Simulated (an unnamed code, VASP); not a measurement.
**Two plane-wave programs on CdS**

```xyz
4
Lattice="4.1246 0.0000 0.0000 -2.0623 3.5720 0.0000 0.0000 0.0000 6.7097" Properties=species:S:1:pos:R:3 pbc="T T T"
Cd    2.0623    1.1907    3.3562
Cd    0.0000    2.3814    0.0013
S     2.0623    1.1907    5.8831
S     0.0000    2.3814    2.5282
```

Alike in both runs: task single point; functional r2SCAN; k mesh 9 × 9 × 4; occupations gaussian, width 0.02 eV; no spin polarisation.

|  | VASP | unnamed code |
| --- | --- | --- |
| version | VASP 6.6.1 | unnamed code |
| potentials or method | VASP PAW PBE potentials, release 64 (Cd, S) | scalar-relativistic, plane waves, PAW |
| plane-wave cutoff (eV) | 520 | 500 |
| valence electrons in the cell | 36 | 52 |

The unnamed code gave:

- gap on the k mesh at the Fermi level (eV): 1.69
- least direct gap on the mesh (eV): 1.69
- pressure (GPa): 1.8

Estimate VASP's values.

gap on the k mesh at the Fermi level (eV): 1.69; least direct gap on the mesh (eV): 1.69; pressure (GPa): 2.1.

VASP's potentials were made for PBE, not for r2SCAN. VASP's potentials hold 36 valence electrons a cell and the unnamed code's 52, so a difference there can come from the potentials and not from the codes.

Time and hardware:

|  | VASP | unnamed code |
| --- | --- | --- |
| wall time | not given | 38 s |
| run on | 1 core | 2 threads |
| processor | AMD EPYC 7R13 (Zen 3) | AMD EPYC (Zen 3) |
| launch command | `mpirun -np 1 vasp_std > vasp.out` | `dft run input.yaml --threads 2 --pin off --max-ram 5120MiB --backend cpu --events-out ev --progress --plain --runs-dir out` |

Each run was timed once on a shared host, so it is rough. A run may also have computed things that aren't shown. The unnamed code was a development build.
